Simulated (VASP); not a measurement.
HfO2, 3 atoms in the cell. The cell holds a slab with vacuum, 3 atoms: a = 3.232 Å, b = 3.232 Å, c = 29.276 Å, α = 90.00°, β = 90.00°, γ = 120.00°. 

```yaml
Program: VASP 6.6.1
Task: single point
Functional: r2SCAN
Potentials_or_basis: VASP PAW PBE potentials, release 64 (Hf_pv, O)
Cutoff: 520 eV
k_mesh: 9 × 9 × 1
Occupations: gaussian, width 0.01 eV
Spin: no spin polarisation
Dipole_correction: yes
Further_INCAR_settings: ALGO = Normal; EDIFF = 1e-07; NBANDS = 18
```

Potentials or basis: VASP PAW PBE potentials, release 64 (Hf_pv, O).

Run with:

```sh
$ cat potpaw_PBE.64/Hf_pv/POTCAR potpaw_PBE.64/O/POTCAR > POTCAR
$ cp INCAR.step1 INCAR
$ mpirun -np 1 vasp_std > vasp.out
$ cp INCAR.step2 INCAR
$ mpirun -np 1 vasp_std > vasp.out
```

Hardware: 1 thread of Intel(R) Xeon(R) 6975P-C (Granite Rapids) (shared host).

Question: Estimate the wall time of this run.

Answer: It took 3.5 min on 1 thread of Intel(R) Xeon(R) 6975P-C (Granite Rapids), on a shared host, peak memory 0.42 GiB. Counts: k points 12.
